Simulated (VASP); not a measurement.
# As4Se (C2/m) in VASP: single point with PBE

Aim: the single point of As4Se with PBE.

Program: VASP 6.6.1. These are calculated values, not measurements. Logs are shortened: lines on timing, memory, paths and dates and some standing lists are left out, and cuts for length are marked.

## Step 1: The cell of the first run

Symmetry: C2/m, No. 12, monoclinic system. Conventional cell: a = 6.813 Å, b = 3.816 Å, c = 8.837 Å, α = 90.00°, β = 110.06°, γ = 90.00°. Within 3.4 Å of As (site symmetry m) lie 3 As at 2.59 to 2.74 Å and 3 Se at 2.69 to 2.97 Å. As (site symmetry m) has 6 As at 2.59 to 3.10 Å within 3.4 Å. Se (site symmetry 2/m) has 6 As at 2.69 to 2.97 Å within 3.6 Å.

The cell was generated, and may not be a known phase.

## Step 2: Single point, PBE

Contents of INCAR:

```
SYSTEM = As4Se
PREC = Accurate
ENCUT = 500
EDIFF = 1E-6
ISMEAR = 0
SIGMA = 0.2
LREAL = .FALSE.
LASPH = .TRUE.
NELM = 120
ALGO = Normal
ISIF = 2
LWAVE = .FALSE.
LCHARG = .FALSE.
GGA = PE
NBANDS = 21
GGA_COMPAT = .FALSE.
```

Contents of KPOINTS:

```
Automatic mesh
0
G
  5 5 2
  0 0 0
```

Contents of POSCAR:

```
As4Se
1.0
    3.3977758310     -1.9081732850     -0.2409961314
    3.3977758310      1.9081732850     -0.2409961314
   -2.4362191754      0.0000000000      8.4950656347
As Se
4 1
Direct
    0.6086695665      0.6086695665      0.7842316737
    0.1887442312      0.1887442312      0.6150927054
    0.8112557688      0.8112557688      0.3849072946
    0.3913304335      0.3913304335      0.2157683263
    0.0000000000      0.0000000000      0.0000000000
```

Potentials or basis: VASP PAW PBE potentials, release 64 (As, Se).

Launch:

```console
> cat potpaw_PBE.64/As/POTCAR potpaw_PBE.64/Se/POTCAR > POTCAR
> mpirun -np 1 vasp_std > vasp.out
```

OUTCAR:

```text
SYSTEM = As4Se
   PREC = Accurate
   ENCUT = 500
   EDIFF = 1E-6
   ISMEAR = 0
   LREAL = .FALSE.
   LASPH = .TRUE.
   NELM = 120
   ISIF = 2
   GGA = PE

 ion  position               nearest neighbor table
   1  0.609  0.609  0.784-   2 2.59   2 2.59   5 2.69   2 2.74
   2  0.189  0.189  0.615-   1 2.59   1 2.59   3 2.68   1 2.74
   3  0.811  0.811  0.385-   4 2.59   4 2.59   2 2.68   4 2.74
   4  0.391  0.391  0.216-   3 2.59   3 2.59   5 2.69   3 2.74
   5  0.000  0.000  0.000-   1 2.69   4 2.69

  LATTYP: Found a base centered monoclinic cell.
 ALAT       =     6.8126234985
 B/A-ratio  =     0.5601875064
 C/A-ratio  =     1.2972233410
 COS(beta)  =    -0.3429862565

  Lattice vectors:

 A1 = (   3.3977758310,  -1.9081732850,  -0.2409961314)
 A2 = (   3.3977758310,   1.9081732850,  -0.2409961314)
 A3 = (  -2.4362191754,   0.0000000000,   8.4950656347)

Analysis of symmetry for initial positions (statically):
=====================================================================
 Subroutine PRICEL returns:
 Original cell was already a primitive cell.

 Routine SETGRP: Setting up the symmetry group for a
 base centered monoclinic supercell.

 Subroutine GETGRP returns: Found  4 space group operations
 (whereof  4 operations were pure point group operations)
 out of a pool of  4 trial point group operations.

The static configuration has the point symmetry C_2h.

Analysis of symmetry for dynamics (positions and initial velocities):
=====================================================================
 Subroutine PRICEL returns:
 Original cell was already a primitive cell.

 Routine SETGRP: Setting up the symmetry group for a
 base centered monoclinic supercell.

 Subroutine GETGRP returns: Found  4 space group operations
 (whereof  4 operations were pure point group operations)
 out of a pool of  4 trial point group operations.

The dynamic configuration has the point symmetry C_2h.

 Subroutine INISYM returns: Found  4 space group operations
 (whereof  4 operations are pure point group operations),
 and found     1 'primitive' translations

----------------------------------------------------------------------------------------

                                     Primitive cell

  volume of cell :     107.9156

  direct lattice vectors                    reciprocal lattice vectors
     3.397775831 -1.908173285 -0.240996131     0.150210467 -0.262030710  0.043077433
     3.397775831  1.908173285 -0.240996131     0.150210467  0.262030710  0.043077433
    -2.436219175  0.000000000  8.495065635     0.008522628  0.000000000  0.120159518

  length of vectors
     3.904367429  3.904367429  8.837494215     0.305088417  0.305088417  0.120461383

  position of ions in fractional coordinates (direct lattice)
     0.608669566  0.608669566  0.784231674
     0.188744231  0.188744231  0.615092705
     0.811255769  0.811255769  0.384907295
     0.391330434  0.391330434  0.215768326
     0.000000000  0.000000000  0.000000000

  ion indices of the primitive-cell ions
   primitive index   ion index
                 1           1
                 2           2
                 3           3
                 4           4
                 5           5

----------------------------------------------------------------------------------------

 KPOINTS: Automatic mesh

Automatic generation of k-mesh.
 Grid dimensions read from file:
 generate k-points for:    5    5    2

 Generating k-lattice:

  Cartesian coordinates                     Fractional coordinates (reciprocal lattice)
     0.030042093 -0.052406142  0.008615487     0.200000000  0.000000000  0.000000000
     0.030042093  0.052406142  0.008615487     0.000000000  0.200000000  0.000000000
     0.004261314  0.000000000  0.060079759     0.000000000  0.000000000  0.500000000

  Length of vectors
     0.061017683  0.061017683  0.060230692

  Shift w.r.t. Gamma in fractional coordinates (k-lattice)
     0.000000000  0.000000000  0.000000000

 Subroutine IBZKPT returns following result:
 ===========================================

 Found     18 irreducible k-points:

 Following reciprocal coordinates:
            Coordinates               Weight
  0.000000  0.000000  0.000000      1.000000
  0.200000  0.000000 -0.000000      4.000000
  0.400000  0.000000  0.000000      4.000000
  0.200000  0.200000  0.000000      2.000000
  0.400000  0.200000  0.000000      4.000000
 -0.400000  0.200000 -0.000000      4.000000
[... 10 lines left out ...]
  0.400000  0.400000  0.500000      2.000000
 -0.400000  0.400000  0.500000      2.000000
   k-points           NKPTS =     18   k-points in BZ     NKDIM =     18   number of bands    NBANDS=     21
   number of dos      NEDOS =    301   number of ions     NIONS =      5
   total plane-waves  NPLWV =  50176
   dimension x,y,z NGX =    28 NGY =   28 NGZ =   64
   dimension x,y,z NGXF=    56 NGYF=   56 NGZF=  128
   ions per type =               4   1
   NGX,Y,Z   is equivalent  to a cutoff of  11.92, 11.92, 12.04 a.u.
   NGXF,Y,Z  is equivalent  to a cutoff of  23.84, 23.84, 24.08 a.u.
 SYSTEM =  As4Se
   PREC   = accura    normal or accurate (medium, high low for compatibility)
   ISTART =      0    job   : 0-new  1-cont  2-samecut
   ICHARG =      2    charge: 1-file 2-atom 10-const
   ISPIN  =      1    spin polarized calculation?
   LNONCOLLINEAR =      F non collinear calculations
   LSORBIT =      F    spin-orbit coupling
   LASPH  =      T    aspherical Exc in radial PAW
   ENCUT  =  500.0 eV  36.75 Ry    6.06 a.u.   7.12  7.12 16.11*2*pi/ulx,y,z
   NELM   =    120;   NELMIN=  2; NELMDL= -5     # of ELM steps
   EDIFF  = 0.1E-05   stopping-criterion for ELM
   LREAL  =      F    real-space projection
   EDIFFG = 0.1E-04   stopping-criterion for IOM
   NSW    =      0    number of steps for IOM
   IBRION =     -1    ionic relax: 0-MD 1-quasi-New 2-CG
   NFREE  =      0    steps in history (QN), initial steepest desc. (CG)
   ISIF   =      2    stress and relaxation
   ISYM   =      2    0-nonsym 1-usesym 2-fastsym
   POTIM  = 0.5000    time-step for ionic-motion
   TEBEG  =    0.0;   TEEND  =   0.0 temperature during run
   PSTRESS=    0.0 pullay stress
   NELECT =      26.0000    total number of electrons
   NUPDOWN=      -1.0000    fix difference up-down
   EMIN   =  10.00;   EMAX   =-10.00  energy-range for DOS
   EFERMI =   0.00;   METHOD = LEGACY
   ISMEAR =     0;   SIGMA  =   0.20  broadening in eV -4-tet -1-fermi 0-gaus
   EFERMI_NEDOS =   21; number of points for ismear=-14 and -15
   IALGO  =     38    algorithm
   IMIX   =      4    mixing-type and parameters
     AMIX     =   0.40;   BMIX     =  1.00
     AMIX_MAG =   1.60;   BMIX_MAG =  1.00
  volume/ion in A,a.u.               =      21.58       145.65
  Fermi-wavevector in a.u.,A,eV,Ry     =   1.018680  1.925026 14.118891  1.037709
  Thomas-Fermi vector in A             =   2.152151
   LORBIT       =      0    0 simple, 1 ext, 2 COOP (PROOUT), +10 PAW based schemes
   GGA     = PE    functional components
   LHFCALC =     F    Hartree Fock is set to
   AEXX    =    0.0000 exact exchange contribution
   IVDW    =     0    specifies the selected vdW correction
   LEPSILON=     F    determine dielectric tensor
   LRPA    =     F    only Hartree local field effects (RPA)
 non-spin polarized calculation
 Gauss-broadening in eV      SIGMA  =   0.20
  energy-cutoff  :      500.00
  volume of cell :      107.92
 maximum number of plane-waves:      2759
   NGX = 15   NGY = 15   NGZ = 33

 number of electron      26.0000001 magnetization

 Free energy of the ion-electron system (eV)
  ---------------------------------------------------
  ext. energy  EPLUGINS =         0.00000000
  ---------------------------------------------------
  free energy    TOTEN  =       -21.91483387 eV

  energy without entropy =      -21.86429988  energy(sigma->0) =      -21.88956688

 E-fermi :   4.9116     XC(G=0): -10.0333

 val. band max:        4.7697578861   @ k =   0.4000   0.4000   0.0000
 cond. band min:       4.9125161371   @ k =   0.4000   0.0000   0.5000
 fundamental gap:      0.1427582510
 Fermi energy:         4.9115836119

 k-point     1 :       0.0000    0.0000    0.0000
  band No.  band energies     occupation
      1      -9.8573      2.00000
      2      -8.0727      2.00000
      3      -7.9447      2.00000
      4      -3.2239      2.00000
      5      -2.3014      2.00000
      6       2.4897      2.00000
[... 13 lines left out ...]
     20       8.5953      0.00000
     21      10.9863      0.00000

 k-point     2 :       0.2000    0.0000   -0.0000
  band No.  band energies     occupation
      1      -9.4301      2.00000
      2      -7.9592      2.00000
      3      -7.3150      2.00000
      4      -3.8549      2.00000
      5      -2.5250      2.00000
      6       1.1119      2.00000
[... 13 lines left out ...]
     20       9.3724      0.00000
     21       9.8830      0.00000

 k-point     3 :       0.4000    0.0000    0.0000
  band No.  band energies     occupation
      1      -8.3984      2.00000
      2      -7.3012      2.00000
      3      -6.1531      2.00000
      4      -5.4036      2.00000
      5      -3.8997      2.00000
      6      -0.8878      2.00000
[... 13 lines left out ...]
     20      10.2501      0.00000
     21      10.6536      0.00000
[... 313 lines left out ...]
 k-point    17 :       0.4000    0.4000    0.5000
  band No.  band energies     occupation
      1      -8.3352      2.00000
      2      -7.2318      2.00000
      3      -6.8463      2.00000
      4      -4.8048      2.00000
      5      -4.2755      2.00000
      6      -1.0057      2.00000
[... 13 lines left out ...]
     20       9.9792      0.00000
     21      11.4783      0.00000

 k-point    18 :      -0.4000    0.4000    0.5000
  band No.  band energies     occupation
      1      -7.8315      2.00000
      2      -6.9997      2.00000
      3      -6.2904      2.00000
      4      -5.0883      2.00000
      5      -5.0456      2.00000
      6      -1.2703      2.00000
[... 13 lines left out ...]
     20      10.6817      0.00000
     21      11.0149      0.00000

------------------------ aborting loop because EDIFF is reached ----------------------------------------

  FORCE on cell =-STRESS in cart. coord.  units (eV):
  Direction    XX          YY          ZZ          XY          YZ          ZX
  --------------------------------------------------------------------------------------
  -------------------------------------------------------------------------------------
  Total       -0.1914724     -0.1397293     -0.1505286      0.0000000      0.0000000     -0.0056343
  in kB       -2.8427092     -2.0745020     -2.2348341      0.0000000      0.0000000     -0.0836500
  external PRESSURE =      -2.3840151 kB  Pullay stress =       0.0000000 kB

 VOLUME and BASIS-vectors are now :
 -----------------------------------------------------------------------------
  energy-cutoff  :      500.00
  volume of cell :      107.92
      direct lattice vectors                 reciprocal lattice vectors
     3.397775831 -1.908173285 -0.240996131     0.150210467 -0.262030710  0.043077433
     3.397775831  1.908173285 -0.240996131     0.150210467  0.262030710  0.043077433
    -2.436219175  0.000000000  8.495065635     0.008522628  0.000000000  0.120159518

 POSITION                                       TOTAL-FORCE (eV/Angst)
 -----------------------------------------------------------------------------------
      2.22569      0.00000      6.36873        -0.010968      0.000000     -0.021696
     -0.21588      0.00000      5.13428         0.000160      0.000000      0.007832
      4.57521      0.00000      2.87879        -0.000160      0.000000     -0.007832
      2.13365      0.00000      1.64435         0.010968      0.000000      0.021696
      0.00000      0.00000      0.00000         0.000000     -0.000000      0.000000
 -----------------------------------------------------------------------------------
    total drift:                               -0.000000      0.000000     -0.000000

  FREE ENERGIE OF THE ION-ELECTRON SYSTEM (eV)
  ---------------------------------------------------
  free  energy   TOTEN  =       -21.9148338748 eV

  energy  without entropy=      -21.8642998771  energy(sigma->0) =      -21.88956688
```

Wall time 32 s (1 thread of Intel Xeon 8481C, shared host); peak memory 0.22 GiB.

What came out:

```
Free energy            : -21.9148 eV
Pressure               : -0.2 GPa
Largest force          : 0.024 eV/Å
Band gap on the k mesh : zero (bands 13 and 14 overlap by 1.28 eV)
```

Forces on the atoms (eV/Å):
```
As  -0.011  0.000 -0.022
As   0.000  0.000  0.008
As   0.000  0.000 -0.008
As   0.011  0.000  0.022
Se   0.000  0.000  0.000
```

Caveat: the k points lie up to 0.38 Å⁻¹ apart, too coarse for converged energies and pressures of a metal.

The gap in the log of VASP goes by the Fermi energy; the results here count the filled bands.